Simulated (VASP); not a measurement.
# FeO (Wuestite) (R-3m) in VASP: further runs

FeO (Wuestite) is run at these levels: PBEsol, PBE; tasks: single point.

Program: VASP 6.6.1. These are calculated values, not measurements. Logs are shortened: lines on timing, memory, paths and dates and some standing lists are left out, and cuts for length are marked.

## Step 1: The cell of the first run

It takes space group R-3m (No. 166, trigonal). Conventional cell: a = 3.038 Å, b = 3.038 Å, c = 7.559 Å, α = 90.00°, β = 90.00°, γ = 120.00°. Fe (site symmetry -3m) has 6 O at 2.16 Å within 2.9 Å. Within 2.9 Å of O (site symmetry -3m) lie 6 Fe at 2.16 Å.

## Step 2: Single point, PBEsol

Contents of INCAR:

```
PREC     = Accurate       # precision mode
ENCUT    = 600            # plane-wave cutoff, eV
EDIFF    = 1E-6           # SCF threshold, eV
ISMEAR   = -1             # smearing method
SIGMA    = 0.05           # smearing width, eV
LREAL    = F              # projectors in reciprocal space
LASPH    = T              # aspherical terms in the spheres
NELM     = 120            # most SCF steps
ALGO     = Normal         # electronic algorithm
ISIF     = 2              # what is computed and relaxed
LWAVE    = F              # write WAVECAR
LCHARG   = T              # write CHGCAR
GGA      = PS             # functional
LELF     = T              # ELF
LVHAR    = T            
NBANDS   = 18             # bands
GGA_COMPAT= F
```

Contents of KPOINTS:

```
Automatic mesh
0
Gamma
  11 11 11
```

Contents of POSCAR:

```
FeO
1.0
    1.5188209023      0.8768916568      2.5195772846
   -1.5188209023      0.8768916568      2.5195772846
    0.0000000000     -1.7537833136      2.5195772846
Fe O
1 1
Direct
    0.0000000000      0.0000000000      0.0000000000
    0.5000000000      0.5000000000      0.5000000000
```

Potentials or basis: VASP PAW PBE potentials, release 64 (Fe_sv, O).

Command:

```console
cat potpaw_PBE.64/Fe_sv/POTCAR potpaw_PBE.64/O/POTCAR > POTCAR
mpirun -np 1 vasp_std > vasp.out
```

OUTCAR:

```text
PREC = Accurate
   ENCUT = 600
   EDIFF = 1E-6
   ISMEAR = -1
   LREAL = F
   LASPH = T
   NELM = 120
   ISIF = 2
   GGA = PS

 ion  position               nearest neighbor table
   1  0.000  0.000  0.000-   2 2.16   2 2.16   2 2.16   2 2.16   2 2.16   2 2.16
   2  0.500  0.500  0.500-   1 2.16   1 2.16   1 2.16   1 2.16   1 2.16   1 2.16

  LATTYP: Found a trigonal (rhomboedric) cell.
 ALAT       =     3.0698575869
 COS(alpha) =     0.5104391626

  Lattice vectors:

 A1 = (   1.5188209023,   0.8768916568,   2.5195772846)
 A2 = (  -1.5188209023,   0.8768916568,   2.5195772846)
 A3 = (   0.0000000000,  -1.7537833136,   2.5195772846)

Analysis of symmetry for initial positions (statically):
=====================================================================
 Subroutine PRICEL returns:
 Original cell was already a primitive cell.

 Routine SETGRP: Setting up the symmetry group for a
 trigonal (rhombohedral) supercell.

 Subroutine GETGRP returns: Found 12 space group operations
 (whereof 12 operations were pure point group operations)
 out of a pool of 12 trial point group operations.

The static configuration has the point symmetry D_3d.

Analysis of symmetry for dynamics (positions and initial velocities):
=====================================================================
 Subroutine PRICEL returns:
 Original cell was already a primitive cell.

 Routine SETGRP: Setting up the symmetry group for a
 trigonal (rhombohedral) supercell.

 Subroutine GETGRP returns: Found 12 space group operations
 (whereof 12 operations were pure point group operations)
 out of a pool of 12 trial point group operations.

The dynamic configuration has the point symmetry D_3d.

 Subroutine INISYM returns: Found 12 space group operations
 (whereof 12 operations are pure point group operations),
 and found     1 'primitive' translations

----------------------------------------------------------------------------------------

                                     Primitive cell

  volume of cell :      20.1341

  direct lattice vectors                    reciprocal lattice vectors
     1.518820902  0.876891657  2.519577285     0.329202738  0.190065290  0.132297324
    -1.518820902  0.876891657  2.519577285    -0.329202738  0.190065290  0.132297324
     0.000000000 -1.753783314  2.519577285     0.000000000 -0.380130579  0.132297324

  length of vectors
     3.069857587  3.069857587  3.069857587     0.402494521  0.402494521  0.402494521

  position of ions in fractional coordinates (direct lattice)
     0.000000000  0.000000000  0.000000000
     0.500000000  0.500000000  0.500000000

  ion indices of the primitive-cell ions
   primitive index   ion index
                 1           1
                 2           2

----------------------------------------------------------------------------------------

 KPOINTS: Automatic mesh

Automatic generation of k-mesh.
 Grid dimensions read from file:
 generate k-points for:   11   11   11

 Generating k-lattice:

  Cartesian coordinates                     Fractional coordinates (reciprocal lattice)
     0.029927522  0.017278663  0.012027029     0.090909091 -0.000000000  0.000000000
    -0.029927522  0.017278663  0.012027029    -0.000000000  0.090909091  0.000000000
     0.000000000 -0.034557325  0.012027029     0.000000000  0.000000000  0.090909091

  Length of vectors
     0.036590411  0.036590411  0.036590411

  Shift w.r.t. Gamma in fractional coordinates (k-lattice)
     0.000000000  0.000000000  0.000000000

 Subroutine IBZKPT returns following result:
 ===========================================

 Found    146 irreducible k-points:

 Following reciprocal coordinates:
            Coordinates               Weight
  0.000000  0.000000  0.000000      1.000000
  0.090909  0.000000 -0.000000      6.000000
  0.181818  0.000000 -0.000000      6.000000
  0.272727  0.000000  0.000000      6.000000
  0.363636  0.000000  0.000000      6.000000
  0.454545  0.000000 -0.000000      6.000000
[... 16 lines left out ...]
 -0.272727  0.181818  0.000000     12.000000
 -0.181818  0.181818  0.000000      6.000000
 [... further k-points ...]
   k-points           NKPTS =    146   k-points in BZ     NKDIM =    146   number of bands    NBANDS=     18
   number of dos      NEDOS =    301   number of ions     NIONS =      2
   total plane-waves  NPLWV =  21952
   dimension x,y,z NGX =    28 NGY =   28 NGZ =   28
   dimension x,y,z NGXF=    56 NGYF=   56 NGZF=   56
   ions per type =               1   1
   NGX,Y,Z   is equivalent  to a cutoff of  15.16, 15.16, 15.16 a.u.
   NGXF,Y,Z  is equivalent  to a cutoff of  30.33, 30.33, 30.33 a.u.
 SYSTEM =  unknown system
   PREC   = accura    normal or accurate (medium, high low for compatibility)
   ISTART =      0    job   : 0-new  1-cont  2-samecut
   ICHARG =      2    charge: 1-file 2-atom 10-const
   ISPIN  =      1    spin polarized calculation?
   LNONCOLLINEAR =      F non collinear calculations
   LSORBIT =      F    spin-orbit coupling
   LASPH  =      T    aspherical Exc in radial PAW
   ENCUT  =  600.0 eV  44.10 Ry    6.64 a.u.   6.13  6.13  6.13*2*pi/ulx,y,z
   NELM   =    120;   NELMIN=  2; NELMDL= -5     # of ELM steps
   EDIFF  = 0.1E-05   stopping-criterion for ELM
   LREAL  =      F    real-space projection
   EDIFFG = 0.1E-04   stopping-criterion for IOM
   NSW    =      0    number of steps for IOM
   IBRION =     -1    ionic relax: 0-MD 1-quasi-New 2-CG
   NFREE  =      0    steps in history (QN), initial steepest desc. (CG)
   ISIF   =      2    stress and relaxation
   ISYM   =      2    0-nonsym 1-usesym 2-fastsym
   POTIM  = 0.5000    time-step for ionic-motion
   TEBEG  =    0.0;   TEEND  =   0.0 temperature during run
   PSTRESS=    0.0 pullay stress
   NELECT =      22.0000    total number of electrons
   NUPDOWN=      -1.0000    fix difference up-down
   EMIN   =  10.00;   EMAX   =-10.00  energy-range for DOS
   EFERMI =   0.00;   METHOD = LEGACY
   ISMEAR =    -1;   SIGMA  =   0.05  broadening in eV -4-tet -1-fermi 0-gaus
   EFERMI_NEDOS =   21; number of points for ismear=-14 and -15
   IALGO  =     38    algorithm
   IMIX   =      4    mixing-type and parameters
     AMIX     =   0.40;   BMIX     =  1.00
     AMIX_MAG =   1.60;   BMIX_MAG =  1.00
  volume/ion in A,a.u.               =      10.07        67.94
  Fermi-wavevector in a.u.,A,eV,Ry     =   1.686185  3.186428 38.684359  2.843220
  Thomas-Fermi vector in A             =   2.768895
   LORBIT       =      0    0 simple, 1 ext, 2 COOP (PROOUT), +10 PAW based schemes
   GGA     = PS    functional components
   LHFCALC =     F    Hartree Fock is set to
   AEXX    =    0.0000 exact exchange contribution
   IVDW    =     0    specifies the selected vdW correction
   LEPSILON=     F    determine dielectric tensor
   LRPA    =     F    only Hartree local field effects (RPA)
 non-spin polarized calculation
  energy-cutoff  :      600.00
  volume of cell :       20.13
 maximum number of plane-waves:       683
 NGX is ok and might be reduce to    28
   NGX = 13   NGY = 13   NGZ = 13

 number of electron      21.9999992 magnetization

 Free energy of the ion-electron system (eV)
  ---------------------------------------------------
  ext. energy  EPLUGINS =         0.00000000
  ---------------------------------------------------
  free energy    TOTEN  =       -14.49418641 eV

  energy without entropy =      -14.42533292  energy(sigma->0) =      -14.45975966

 E-fermi :   8.8792     XC(G=0): -12.7924

 val. band max:        8.8786071578   @ k =  -0.2727   0.2727   0.1818
 cond. band min:       8.8797718682   @ k =  -0.1818   0.4545   0.1818
 fundamental gap:      0.0011647105
 Fermi energy:         8.8791519619

 k-point     1 :       0.0000    0.0000    0.0000
  band No.  band energies     occupation
      1     -77.6573      2.00000
      2     -43.8671      2.00000
      3     -43.8504      2.00000
      4     -43.8504      2.00000
      5     -11.5036      2.00000
      6       5.1603      2.00000
[... 10 lines left out ...]
     17      26.9976      0.00000
     18      26.9976      0.00000

 k-point     2 :       0.0909    0.0000   -0.0000
  band No.  band energies     occupation
      1     -77.6568      2.00000
      2     -43.8684      2.00000
      3     -43.8556      2.00000
      4     -43.8514      2.00000
      5     -11.4251      2.00000
      6       4.6642      2.00000
[... 10 lines left out ...]
     17      26.7278      0.00000
     18      27.2925      0.00000

 k-point     3 :       0.1818    0.0000   -0.0000
  band No.  band energies     occupation
      1     -77.6555      2.00000
      2     -43.8740      2.00000
      3     -43.8644      2.00000
      4     -43.8533      2.00000
      5     -11.2069      2.00000
      6       3.5071      2.00000
[... 10 lines left out ...]
     17      25.6867      0.00000
     18      27.7476      0.00000

 k-point     4 :       0.2727    0.0000    0.0000
  band No.  band energies     occupation
      1     -77.6538      2.00000
      2     -43.8886      2.00000
      3     -43.8687      2.00000
      4     -43.8558      2.00000
      5     -10.9029      2.00000
      6       2.3309      2.00000
[... 10 lines left out ...]
     17      24.2705      0.00000
     18      28.2278      0.00000

 k-point     5 :       0.3636    0.0000    0.0000
  band No.  band energies     occupation
      1     -77.6523      2.00000
      2     -43.9043      2.00000
      3     -43.8708      2.00000
      4     -43.8579      2.00000
      5     -10.6014      2.00000
      6       1.3982      2.00000
[... 10 lines left out ...]
     17      23.0800      0.00000
     18      28.7666      0.00000

 k-point     6 :       0.4545    0.0000   -0.0000
  band No.  band energies     occupation
      1     -77.6513      2.00000
      2     -43.9139      2.00000
      3     -43.8722      2.00000
      4     -43.8588      2.00000
      5     -10.4100      2.00000
      6       0.8800      2.00000
[... 10 lines left out ...]
     17      22.4108      0.00000
     18      29.2546      0.00000

 k-point     7 :       0.0909    0.0909   -0.0000
  band No.  band energies     occupation
      1     -77.6567      2.00000
      2     -43.8700      2.00000
      3     -43.8547      2.00000
      4     -43.8527      2.00000
      5     -11.4015      2.00000
      6       4.3310      2.00000
[... 10 lines left out ...]
     17      26.1842      0.00000
     18      27.8970      0.00000

 k-point     8 :       0.1818    0.0909    0.0000
  band No.  band energies     occupation
      1     -77.6557      2.00000
      2     -43.8742      2.00000
      3     -43.8620      2.00000
      4     -43.8541      2.00000
      5     -11.2353      2.00000
      6       3.5270      2.00000
[... 10 lines left out ...]
     17      25.2965      0.00000
     18      27.0926      0.00000
[... 229 lines left out ...]
     17      23.6370      0.00000
     18      26.6714      0.00000

 k-point    20 :       0.4545    0.1818    0.0000
  band No.  band energies     occupation
      1     -77.6511      2.00000
      2     -43.9053      2.00000
      3     -43.8763      2.00000
      4     -43.8672      2.00000
      5     -10.4663      2.00000
      6       1.5192      2.00000
[... 10 lines left out ...]
     17      23.0662      0.00000
     18      27.8162      0.00000

 k-point    21 :      -0.4545    0.1818   -0.0000
  band No.  band energies     occupation
      1     -77.6505      2.00000
      2     -43.9093      2.00000
      3     -43.8784      2.00000
      4     -43.8686      2.00000
      5     -10.3567      2.00000
      6       1.3050      2.00000
[... 10 lines left out ...]
     17      22.7982      0.00000
     18      28.9723      0.00000

 k-point    22 :      -0.3636    0.1818   -0.0000
  band No.  band energies     occupation
      1     -77.6508      2.00000
      2     -43.9057      2.00000
      3     -43.8792      2.00000
      4     -43.8673      2.00000
      5     -10.4003      2.00000
      6       1.3780      2.00000
[... 10 lines left out ...]
     17      22.9850      0.00000
     18      30.1588      0.00000

 k-point    23 :      -0.2727    0.1818    0.0000
  band No.  band energies     occupation
      1     -77.6518      2.00000
      2     -43.8963      2.00000
      3     -43.8782      2.00000
      4     -43.8640      2.00000
      5     -10.5794      2.00000
      6       1.7297      2.00000
[... 10 lines left out ...]
     17      23.6729      0.00000
     18      28.8091      0.00000

 k-point    24 :      -0.1818    0.1818    0.0000
  band No.  band energies     occupation
      1     -77.6532      2.00000
      2     -43.8846      2.00000
      3     -43.8749      2.00000
      4     -43.8603      2.00000
      5     -10.8259      2.00000
      6       2.2795      2.00000
[... 10 lines left out ...]
     17      24.7297      0.00000
     18      27.8294      0.00000

 [... further k-points ...]
[... 5 lines left out ...]
  --------------------------------------------------------------------------------------
  -------------------------------------------------------------------------------------
  Total       -4.6440366     -4.6440366     -4.5511083      0.0000000      0.0000000      0.0000000
  in kB     -369.5513360   -369.5513360   -362.1565271      0.0000000      0.0000000      0.0000000
  external PRESSURE =    -367.0863997 kB  Pullay stress =       0.0000000 kB

 VOLUME and BASIS-vectors are now :
 -----------------------------------------------------------------------------
  energy-cutoff  :      600.00
  volume of cell :       20.13
      direct lattice vectors                 reciprocal lattice vectors
     1.518820902  0.876891657  2.519577285     0.329202738  0.190065290  0.132297324
    -1.518820902  0.876891657  2.519577285    -0.329202738  0.190065290  0.132297324
     0.000000000 -1.753783314  2.519577285     0.000000000 -0.380130579  0.132297324

 POSITION                                       TOTAL-FORCE (eV/Angst)
 -----------------------------------------------------------------------------------
      0.00000      0.00000      0.00000         0.000000      0.000000      0.000000
      0.00000      0.00000      3.77937        -0.000000     -0.000000     -0.000000
 -----------------------------------------------------------------------------------
    total drift:                                0.000000      0.000000      0.000000

  FREE ENERGIE OF THE ION-ELECTRON SYSTEM (eV)
  ---------------------------------------------------
  free  energy   TOTEN  =       -14.4941864076 eV

  energy  without entropy=      -14.4253329211  energy(sigma->0) =      -14.45975966
```

Wall time 40 s (1 thread of Intel Xeon 6975P-C (Granite Rapids), shared host); peak memory 0.2 GiB.

What came out:

| Property | Result |
| --- | --- |
| Free energy | -14.4942 eV |
| Pressure | -36.7 GPa |
| Band gap on the k mesh | zero (band 11 reaches 8.93 eV, above the bottom of band 12 at 7.98 eV) |

Caveat: the PAW data sets were made with another functional, which shifts forces and pressure a little; the run has no spin polarisation; semilocal functionals often make such compounds metallic where correlation or magnetic order opens a gap, which also shifts bond lengths. With open d or f shells a metallic result of PBEsol can be an artefact of self-interaction; +U or a hybrid may open a gap.

## Step 3: Single point, PBE, collinear spin, ferromagnetic start

Contents of INCAR:

```
SYSTEM = FeO
ALGO = Normal
EDIFF = 1E-6
ENCUT = 520
GGA = PE
ISIF = 2
ISMEAR = 1
ISPIN = 2
LASPH = .True.
LCHARG = .False.
LMAXMIX = 4
LORBIT = 11
LREAL = .False.
LWAVE = .False.
MAGMOM = 3 0
NBANDS = 18
NELM = 150
PREC = Accurate
SIGMA = 0.1
```

Contents of KPOINTS:

```
k-points
0
Gamma
  9 9 9
  0 0 0
```

POSCAR is that of step 2.

Potentials or basis: VASP PAW PBE potentials, release 64 (Fe, O).

Command:

```console
cat potpaw_PBE.64/Fe/POTCAR potpaw_PBE.64/O/POTCAR > POTCAR
mpirun -np 1 vasp_std > vasp.out
```

Run time: 42 s. Hardware: 1 thread of Intel Xeon 6975P-C, shared host; peak memory 0.18 GiB.

Results (log left out):

```yaml
Free_energy: -14.9301 eV
Pressure: -1.3 GPa
Band_gap_on_the_k_mesh: zero (filled and empty bands overlap)
Net_moment: 4.00 μB per cell
Site_moments: Fe +3.62; O +0.30 μB
Valence_electrons_inside_the_program's_atomic_spheres: Fe 6.72; O 4.99
```

Stress tensor (GPa, compression positive):
```
-0.91  0.00  0.00
 0.00 -0.91  0.00
 0.00  0.00 -1.98
```

Levels at points of the mesh, in eV from the Fermi level:
Spin up:
| k point | band 5 | band 6 | band 7 | band 8 | band 9 | band 10 | band 11 | band 12 | band 13 | band 14 |
| --- | --- | --- | --- | --- | --- | --- | --- | --- | --- | --- |
| (0.00, 0.00, 0.00) | -3.80 | -3.70 | -3.70 | -3.64 | -3.64 | 0.10 | 15.49 | 16.76 | 17.17 | 17.17 |
Spin down:
```
           k point  band 3  band 4  band 5  band 6  band 7  band 8
(0.00, 0.00, 0.00)   -3.14   -3.14   -0.75   -0.66   -0.66    0.24
```

Caveat: a cell with one magnetic atom can't hold antiferromagnetic order, which such compounds often take; semilocal functionals often make such compounds metallic where correlation or magnetic order opens a gap, which also shifts bond lengths.
